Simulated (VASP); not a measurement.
**Zn4O: single point with PBE**

Zn4O:

```
Zn O
1.0
    -3.53843    3.53843    1.39295
     3.53843   -3.53843    1.39295
     3.53843    3.53843   -1.39295
Zn O
4 1
Direct
  0.00000 0.26871 0.26871
  0.00000 0.73129 0.73129
  0.26871 0.00000 0.26871
  0.73129 0.00000 0.73129
  0.50000 0.50000 0.00000
```

The cell was generated, and may not be a known phase.

```yaml
Program: VASP 6.6.1
Task: single point
Functional: PBE
Potentials_or_basis: VASP PAW PBE potentials, release 64 (Zn, O)
Cutoff: 600 eV
k_mesh: 5 × 5 × 5
Occupations: gaussian, width 0.2 eV
Spin: no spin polarisation
```

| Property | Result |
| --- | --- |
| Pressure | 0.3 GPa |
| Largest force | 0.011 eV/Å |
| Band gap on the k mesh | zero (bands 27 and 28 overlap by 2.04 eV) |

Forces in eV/Å, atoms in the order of the input:
```
Zn  -0.011  0.000  0.000
Zn   0.011  0.000  0.000
Zn   0.000 -0.011  0.000
Zn   0.000  0.011  0.000
O    0.000  0.000  0.000
```

Stress tensor (GPa, compression positive):
```
 0.68  0.00  0.00
 0.00  0.68  0.00
 0.00  0.00 -0.31
```

Levels at points of the mesh, in eV from the Fermi level:
```csv
k point,band 24,band 25,band 26,band 27,band 28,band 29,band 30,band 31
"(0.00, 0.00, 0.00)",-4.97,-2.83,-2.02,-0.80,-0.80,0.30,3.61,5.26
```

It took 110 s on 1 thread of Intel Xeon 8481C, on a shared host, peak memory 0.26 GiB.

Caveat: the k points lie up to 0.48 Å⁻¹ apart, too coarse for converged energies and pressures of a metal.
